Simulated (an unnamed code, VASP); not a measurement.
LaS3: VASP beside the unnamed code

INCAR

```
SYSTEM = LaS3
ALGO = Fast
EDIFF = 1E-6
EDIFFG = -0.01
ENCUT = 600
GGA = PE
IBRION = 2
ISIF = 3
ISMEAR = 0
LASPH = .True.
LCHARG = .False.
LREAL = .False.
LWAVE = .False.
NELM = 80
NSW = 100
PREC = Accurate
SIGMA = 0.1
```

KPOINTS

```
k-points
0
Gamma
  12 12 10
  0 0 0
```

POSCAR

```
LaS3
1.0
    4.9687582375      0.0000000000      0.0000000000
   -2.4843791188      4.3030708590      0.0000000000
    0.0000000000      0.0000000000      5.1569331758
La S
1 3
Direct
    0.0000000000      0.0000000000      0.5000000000
    0.3333333333      0.6666666667      0.0000000000
    0.6666666667      0.3333333333      0.0000000000
    0.0000000000      0.0000000000      0.0000000000
```

Input for the unnamed code:

```yaml
crystal:
  lattice:
    - [4.9687582375, 0.0, 0.0]
    - [-2.4843791188, 4.303070859, 0.0]
    - [0.0, 0.0, 5.1569331758]
  atoms:
    - { symbol: La, position: [0.0, 0.0, 0.5] }
    - { symbol: S, position: [0.3333333333, 0.6666666667, 0.0] }
    - { symbol: S, position: [0.6666666667, 0.3333333333, 0.0] }
    - { symbol: S, position: [0.0, 0.0, 0.0] }
basis:
  ecutwfc: 420
kpoints:
  mp_grid: { grid: [12, 12, 10] }
hamiltonian:
  xc: pbe
scf:
  occupations: { method: gaussian, width: 0.1 }
output:
  forces: true
  stress: true
  eigenvalues: true
relax:
  adjacent_minimum: "off"
  f_tol: 0.01
  max_steps: 80
  cell: { stress_tol: 0.05 }
```

Alike in both runs: task relaxation of cell and atoms; functional PBE; k mesh 12 × 12 × 10; occupations gaussian, width 0.1 eV; no spin polarisation.

|  | VASP | unnamed code |
| --- | --- | --- |
| version | VASP 6.6.1 | unnamed code |
| potentials or method | VASP PAW PBE potentials, release 64 (La, S) | scalar-relativistic, plane waves, PAW |
| plane-wave cutoff (eV) | 600 | 420 |
| valence electrons in the cell | 29 | 29 |

|  | VASP | unnamed code | unnamed code less VASP |
| --- | --- | --- | --- |
| gap on the k mesh at the Fermi level, each at its own relaxed structure (eV) | none | none | - |
| relaxed volume (Å³/atom) | 27.44 | 27.46 | +0.022 |
| relaxed length of the cell vector where the two differ most in proportion (Å) | 5.164 | 5.168 | +0.0041 |

A gap of «none» marks a metal or a gap that the smearing closes.

Spin-orbit coupling is off throughout.

Cost of the runs:

- unnamed code: 30 s of wall time on 1 thread of an Intel Xeon 6975P-C (Granite Rapids), started by `dft run input.yaml --threads 1 --pin off --max-ram 2560MiB --backend cpu --events-out ev --progress --plain --runs-dir out`.

Each run was timed once on a host shared with other jobs, which can slow it. The unnamed code's time covers its whole relaxation, of 4 steps. The unnamed code was a development build.
